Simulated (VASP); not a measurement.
# Mn (P6/mmm) in VASP: relaxation of cell and atoms with PBEsol

Aim: the relaxation of cell and atoms of Mn with PBEsol.

Program: VASP 6.6.1. These are calculated values, not measurements. Logs are shortened: lines on timing, memory, paths and dates and some standing lists are left out, and cuts for length are marked.

### 1 The cell of the first run

The structure is hexagonal, space group P6/mmm (No. 191). Conventional cell: a = 4.049 Å, b = 4.049 Å, c = 2.482 Å, α = 90.00°, β = 90.00°, γ = 120.00°. Mn (site symmetry 6/mmm) has 14 Mn at 2.48 to 2.65 Å within 3.3 Å. Within 3.1 Å of Mn (site symmetry -6m2) lie 11 Mn at 2.34 to 2.65 Å.

This isn't the form of Mn at room conditions, which is a 58-atom cubic cell.

### 2 Relaxation of cell and atoms, PBEsol

File INCAR:

```
PREC     = Accurate       # precision mode
ENCUT    = 600            # plane-wave cutoff, eV
EDIFF    = 1E-7           # SCF threshold, eV
ISMEAR   = -1             # smearing method
SIGMA    = 0.1            # smearing width, eV
LREAL    = False          # projectors in reciprocal space
LASPH    = True           # aspherical terms in the spheres
NELM     = 80             # most SCF steps
ALGO     = Normal         # electronic algorithm
ISIF     = 3              # what is computed and relaxed
LWAVE    = False          # write WAVECAR
LCHARG   = False          # write CHGCAR
GGA      = PS             # functional
IBRION   = 2              # ionic algorithm
NSW      = 80             # ionic steps
EDIFFG   = -0.01          # ionic threshold
```

File KPOINTS:

```
Automatic mesh
0
Gamma
  9 9 13
```

File POSCAR:

```
Mn
1.0
    4.0493320461      0.0000000000      0.0000000000
   -2.0246660230      3.5068244202      0.0000000000
    0.0000000000      0.0000000000      2.4822405442
Mn
3
Direct
    0.0000000000      0.0000000000      0.0000000000
    0.3333333333      0.6666666667      0.5000000000
    0.6666666667      0.3333333333      0.5000000000
```

Potentials or basis: VASP PAW PBE potentials, release 64 (Mn_pv).

Run with:

```sh
> cat potpaw_PBE.64/Mn_pv/POTCAR > POTCAR
> mpirun -np 1 vasp_std > vasp.out
```

OUTCAR:

```text
PREC = Accurate
   ENCUT = 600
   EDIFF = 1E-7
   ISMEAR = -1
   LREAL = False
   LASPH = True
   NELM = 80
   ISIF = 3
   GGA = PS
   IBRION = 2
   NSW = 80
   EDIFFG = -0.01

 ion  position               nearest neighbor table
   1  0.000  0.000  0.000-   2 2.65   3 2.65   2 2.65   3 2.65   2 2.65   2 2.65   3 2.65   3 2.65
                             3 2.65   3 2.65   2 2.65   2 2.65
   2  0.333  0.667  0.500-   3 2.34   3 2.34   3 2.34   1 2.65   1 2.65   1 2.65   1 2.65   1 2.65
                             1 2.65
   3  0.667  0.333  0.500-   2 2.34   2 2.34   2 2.34   1 2.65   1 2.65   1 2.65   1 2.65   1 2.65
                             1 2.65

  LATTYP: Found a hexagonal cell.
 ALAT       =     4.0493320461
 C/A-ratio  =     0.6130000000

  Lattice vectors:

 A1 = (   4.0493320461,   0.0000000000,   0.0000000000)
 A2 = (  -2.0246660230,   3.5068244202,   0.0000000000)
 A3 = (   0.0000000000,   0.0000000000,   2.4822405442)

Analysis of symmetry for initial positions (statically):
=====================================================================
 Subroutine PRICEL returns:
 Original cell was already a primitive cell.

 Routine SETGRP: Setting up the symmetry group for a
 hexagonal supercell.

 Subroutine GETGRP returns: Found 24 space group operations
 (whereof 24 operations were pure point group operations)
 out of a pool of 24 trial point group operations.

The static configuration has the point symmetry D_6h.

Analysis of symmetry for dynamics (positions and initial velocities):
=====================================================================
 Subroutine PRICEL returns:
 Original cell was already a primitive cell.

 Routine SETGRP: Setting up the symmetry group for a
 hexagonal supercell.

 Subroutine GETGRP returns: Found 24 space group operations
 (whereof 24 operations were pure point group operations)
 out of a pool of 24 trial point group operations.

The dynamic configuration has the point symmetry D_6h.

 Subroutine INISYM returns: Found 24 space group operations
 (whereof 24 operations are pure point group operations),
 and found     1 'primitive' translations

----------------------------------------------------------------------------------------

                                     Primitive cell

  volume of cell :      35.2486

  direct lattice vectors                    reciprocal lattice vectors
     4.049332046  0.000000000  0.000000000     0.246954310  0.142579137  0.000000000
    -2.024666023  3.506824420  0.000000000     0.000000000  0.285158274  0.000000000
     0.000000000  0.000000000  2.482240544     0.000000000  0.000000000  0.402861843

  length of vectors
     4.049332046  4.049332046  2.482240544     0.285158274  0.285158274  0.402861843

[... 69 lines left out ...]
   ions per type =               3
   NGX,Y,Z   is equivalent  to a cutoff of  13.14, 13.14, 13.39 a.u.
   NGXF,Y,Z  is equivalent  to a cutoff of  26.28, 26.28, 26.79 a.u.
 SYSTEM =  unknown system
   PREC   = accura    normal or accurate (medium, high low for compatibility)
   ISTART =      0    job   : 0-new  1-cont  2-samecut
   ICHARG =      2    charge: 1-file 2-atom 10-const
   ISPIN  =      1    spin polarized calculation?
   LNONCOLLINEAR =      F non collinear calculations
   LSORBIT =      F    spin-orbit coupling
   LASPH  =      T    aspherical Exc in radial PAW
   ENCUT  =  600.0 eV  44.10 Ry    6.64 a.u.   8.09  8.09  4.96*2*pi/ulx,y,z
   NELM   =     80;   NELMIN=  2; NELMDL= -5     # of ELM steps
   EDIFF  = 0.1E-06   stopping-criterion for ELM
   LREAL  =      F    real-space projection
   EDIFFG = -.1E-01   stopping-criterion for IOM
   NSW    =     80    number of steps for IOM
   IBRION =      2    ionic relax: 0-MD 1-quasi-New 2-CG
   NFREE  =      1    steps in history (QN), initial steepest desc. (CG)
   ISIF   =      3    stress and relaxation
   ISYM   =      2    0-nonsym 1-usesym 2-fastsym
   POTIM  = 0.5000    time-step for ionic-motion
   TEBEG  =    0.0;   TEEND  =   0.0 temperature during run
   PSTRESS=    0.0 pullay stress
   NELECT =      39.0000    total number of electrons
   NUPDOWN=      -1.0000    fix difference up-down
   EMIN   =  10.00;   EMAX   =-10.00  energy-range for DOS
   EFERMI =   0.00;   METHOD = LEGACY
   ISMEAR =    -1;   SIGMA  =   0.10  broadening in eV -4-tet -1-fermi 0-gaus
   EFERMI_NEDOS =   21; number of points for ismear=-14 and -15
   IALGO  =     38    algorithm
   IMIX   =      4    mixing-type and parameters
     AMIX     =   0.40;   BMIX     =  1.00
     AMIX_MAG =   1.60;   BMIX_MAG =  1.00
  volume/ion in A,a.u.               =      11.75        79.29
  Fermi-wavevector in a.u.,A,eV,Ry     =   1.693230  3.199741 39.008279  2.867028
  Thomas-Fermi vector in A             =   2.774673
   LORBIT       =      0    0 simple, 1 ext, 2 COOP (PROOUT), +10 PAW based schemes
   GGA     = PS    functional components
   LHFCALC =     F    Hartree Fock is set to
   AEXX    =    0.0000 exact exchange contribution
   IVDW    =     0    specifies the selected vdW correction
   LEPSILON=     F    determine dielectric tensor
   LRPA    =     F    only Hartree local field effects (RPA)
 conjugate gradient relaxation of ions
 non-spin polarized calculation
  energy-cutoff  :      600.00
  volume of cell :       35.25
 maximum number of plane-waves:      1192
   NGX = 17   NGY = 17   NGZ =  9

--------------------------------------- Ionic step        1  -------------------------------------------

 number of electron      39.0000012 magnetization

 Free energy of the ion-electron system (eV)
  ---------------------------------------------------
  ext. energy  EPLUGINS =         0.00000000
  ---------------------------------------------------
  free energy    TOTEN  =       -28.62297851 eV

  energy without entropy =      -28.48140175  energy(sigma->0) =      -28.55219013

 E-fermi :   9.0817     XC(G=0): -13.6398

 val. band max:        9.0750982010   @ k =   0.4444   0.1111   0.4615
 cond. band min:       9.0854345996   @ k =   0.4444  -0.0000   0.0769
 fundamental gap:      0.0103363986
 Fermi energy:         9.0817222014

 k-point     1 :       0.0000    0.0000    0.0000
  band No.  band energies     occupation
      1     -38.9120      2.00000
      2     -38.9120      2.00000
      3     -38.6790      2.00000
      4     -38.6790      2.00000
      5     -38.5666      2.00000
      6     -38.4419      2.00000
[... 910 lines left out ...]
--------------------------------------- Ionic step        9  -------------------------------------------

 number of electron      38.9999982 magnetization

 Free energy of the ion-electron system (eV)
  ---------------------------------------------------
  ext. energy  EPLUGINS =         0.00000000
  ---------------------------------------------------
  free energy    TOTEN  =       -29.03892739 eV

  energy without entropy =      -28.92733582  energy(sigma->0) =      -28.98313161

 E-fermi :  10.7526     XC(G=0): -14.3780

 val. band max:       10.7486044255   @ k =   0.0000   0.0000   0.0000
 cond. band min:      10.7553612969   @ k =   0.1111  -0.0000   0.2308
 fundamental gap:      0.0067568714
 Fermi energy:        10.7526074301

 k-point     1 :       0.0000    0.0000    0.0000
  band No.  band energies     occupation
      1     -37.3997      2.00000
      2     -37.3997      2.00000
      3     -37.0394      2.00000
      4     -37.0394      2.00000
      5     -36.8928      2.00000
      6     -36.6829      2.00000
[... 645 lines left out ...]
  FREE ENERGIE OF THE ION-ELECTRON SYSTEM (eV)
  ---------------------------------------------------
  free  energy   TOTEN  =       -29.0389273883 eV

  energy  without entropy=      -28.9273358222  energy(sigma->0) =      -28.98313161

 reached required accuracy - stopping structural energy minimisation
```

OSZICAR:

```text
N       E                     dE             d eps       ncg     rms          rms(c)
DAV:   1     0.455339109188E+03    0.45534E+03   -0.25119E+04  3968   0.252E+03
DAV:   2    -0.740112339954E+01   -0.46274E+03   -0.45729E+03  3892   0.645E+02
DAV:   3    -0.337806440504E+02   -0.26380E+02   -0.26028E+02  4939   0.161E+02
[... 102 lines left out ...]
DAV:   5    -0.290389291734E+02    0.18489E-04   -0.86405E-05  4102   0.111E-01    0.907E-03
DAV:   6    -0.290389283186E+02    0.85479E-06   -0.74964E-06  4615   0.299E-02    0.346E-03
DAV:   7    -0.290389276211E+02    0.69749E-06   -0.27139E-07  2901   0.630E-03    0.932E-04
DAV:   8    -0.290389274045E+02    0.21660E-06   -0.58003E-08  2044   0.346E-03    0.205E-04
DAV:   9    -0.290389273883E+02    0.16174E-07   -0.12927E-08  1967   0.166E-03
   9 F= -.29038927E+02 E0= -.28983132E+02  d E =-.423806E-04
```

Wall time 4.1 min (1 thread of Intel Xeon Platinum 8488C (Sapphire Rapids), shared host); peak memory 0.2 GiB.

Results:

```
Free energy                           : -29.0389 eV
Relaxed volume                        : 10.39 Å³/atom
Relaxed cell                          : a = 3.857 Å, b = 3.857 Å, c = 2.420 Å, α = 90.00°, β = 90.00°, γ = 120.00°
Space group after relaxing (to 0.1 Å) : P6/mmm (No. 191)
Energy gained by relaxing             : 138.6 meV/atom
Ionic steps                           : 9
Pressure after relaxing               : 0.0 GPa
```

The path:
```tsv
step	energy change (eV)	largest force (eV/Å)	pressure (GPa)	volume (Å³)
1	0.0000	0.0000	-28.27	35.25
2	0.8861	0.0000	90.15	25.69
3	-0.4109	0.0000	-1.86	31.37
4	-0.4123	0.0000	-0.23	31.20
5	-0.4123	0.0000	0.53	31.12
6	-0.4159	0.0000	0.36	31.15
7	-0.4159	0.0000	0.37	31.15
8	-0.4159	0.0000	-0.55	31.24
9	-0.4159	0.0000	0.01	31.18
```

Final structure:
```
Mn
1.0
     3.85727    0.00000    0.00000
    -1.92863    3.34049    0.00000
     0.00000    0.00000    2.42019
Mn
3
Direct
  0.00000 0.00000 0.00000
  0.33333 0.66667 0.50000
  0.66667 0.33333 0.50000
```

Levels at points of the mesh, in eV from the Fermi level:
```tsv
k point	band 18	band 19	band 20	band 21	band 22	band 23
(0.00, 0.00, 0.00)	-0.58	-0.58	-0.12	-0.12	0.00	0.00
```

Caveat: the highest band is partly filled, so the run has too few bands; the PAW data sets were made with another functional, which shifts forces and pressure a little; the run has no spin polarisation.
